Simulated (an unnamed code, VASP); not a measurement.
## One calculation of Co, two programs

Contents of POSCAR:

```
Co
1.0
    2.4201280013      0.0000000000      0.0000000000
   -1.2100640007      2.0958923296      0.0000000000
    0.0000000000      0.0000000000      7.9231214745
Co
4
Direct
    0.6666666667      0.3333333333      0.7500000000
    0.0000000000      0.0000000000      0.5000000000
    0.3333333333      0.6666666667      0.2500000000
    0.0000000000      0.0000000000      0.0000000000
```

Contents of INCAR.step1:

```
ALGO     = Normal         # electronic algorithm
EDIFF    = 1E-4           # SCF threshold, eV
ENCUT    = 520            # plane-wave cutoff, eV
GGA      = PE             # functional
ISMEAR   = -1             # smearing method
ISPIN    = 2              # spin polarisation
LASPH    = T              # aspherical terms in the spheres
LCHARG   = F              # write CHGCAR
LMAXMIX  = 4              # l up to which the mixer works
LREAL    = F              # projectors in reciprocal space
LWAVE    = T              # write WAVECAR
MAGMOM   = 2 2 2 2        # initial moments
NBANDS   = 30             # bands
NELM     = 150            # most SCF steps
PREC     = Accurate       # precision mode
SIGMA    = 0.05           # smearing width, eV
```

File INCAR.step2:

```
ALGO     = Normal         # electronic algorithm
EDIFF    = 1E-6           # SCF threshold, eV
ENCUT    = 520            # plane-wave cutoff, eV
ISIF     = 2              # what is computed and relaxed
ISMEAR   = -1             # smearing method
ISPIN    = 2              # spin polarisation
ISTART   = 1            
LASPH    = T              # aspherical terms in the spheres
LCHARG   = F              # write CHGCAR
LMAXMIX  = 4              # l up to which the mixer works
LMIXTAU  = T            
LORBIT   = 11             # projections on sites
LREAL    = F              # projectors in reciprocal space
LWAVE    = F              # write WAVECAR
MAGMOM   = 2 2 2 2        # initial moments
METAGGA  = R2SCAN         # meta-GGA
NBANDS   = 30             # bands
NELM     = 150            # most SCF steps
PREC     = Accurate       # precision mode
SIGMA    = 0.05           # smearing width, eV
```

The input KPOINTS:

```
k-points
0
Gamma
  12 12 4
```

File input.yaml:

```yaml
crystal:
  lattice:
    - [2.4201280013, 0.0, 0.0]
    - [-1.2100640007, 2.0958923296, 0.0]
    - [0.0, 0.0, 7.9231214745]
  atoms:
    - { symbol: Co, position: [0.6666666667, 0.3333333333, 0.75], spin: 2.0 }
    - { symbol: Co, position: [0.0, 0.0, 0.5], spin: 2.0 }
    - { symbol: Co, position: [0.3333333333, 0.6666666667, 0.25], spin: 2.0 }
    - { symbol: Co, position: [0.0, 0.0, 0.0], spin: 2.0 }
hamiltonian:
  xc: r2scan
  pseudopotentials: { kind: paw }
magnetization:
  spin_polarized: true
kpoints:
  mp_grid: { grid: [12, 12, 4] }
scf:
  occupations: { method: fermi_dirac, width: 0.05 }
output:
  forces: true
  stress: true
  eigenvalues: true
```

Alike in both runs: task single point; functional r2SCAN; k mesh 12 × 12 × 4; occupations fermi-dirac, width 0.05 eV; collinear spin.

|  | VASP | unnamed code |
| --- | --- | --- |
| version | VASP 6.6.1 | unnamed code |
| potentials or method | VASP PAW PBE potentials, release 64 (Co) | unnamed-code PAW |
| plane-wave cutoff (eV) | 520 | 500 |
| valence electrons in the cell | 36 | 68 |

|  | VASP | unnamed code | unnamed code less VASP |
| --- | --- | --- | --- |
| gap on the k mesh at the Fermi level (eV) | none | none | - |
| pressure (GPa) | 16.1 | 16.3 | +0.21 |
| traceless stress, the component that is largest in VASP (GPa) | -1.29 | -1.20 | +0.091 |
| net moment per atom (μB) | 1.75 | 1.75 | +0.006 |
| size of the moment on the site where the two differ most (μB) | 1.80 | 1.89 | +0.085 |

VASP's potentials were made for PBE, not for r2SCAN. Site moments also hang on the region over which each program counts them. A gap of «none» marks a metal or a gap that the smearing closes. With one functional, cell and mesh, what is left measures potentials, basis and numerics. VASP's potentials hold 36 valence electrons a cell and the unnamed code's 68, so a difference there can come from the potentials and not from the codes.

Noted on the unnamed code's run: the magnetic or orbital state may not be the lowest.

How long it took:

|  | VASP | unnamed code |
| --- | --- | --- |
| wall time | not given | 32 s |
| run on | 1 core | 2 threads |
| processor | Intel Xeon 6975P-C (Granite Rapids) | Intel Xeon Platinum 8488C (Sapphire Rapids) |
| launch command | `mpirun -np 1 vasp_std > vasp.out` | `dft run input.yaml --threads 2 --pin off --max-ram 5632MiB --backend cpu --events-out ev --progress --plain --runs-dir out` |

Each time is that of a single run on a shared host, so it is rough. A time includes anything else that the run computed. The unnamed code was a development build. These times show the scale of the cost.
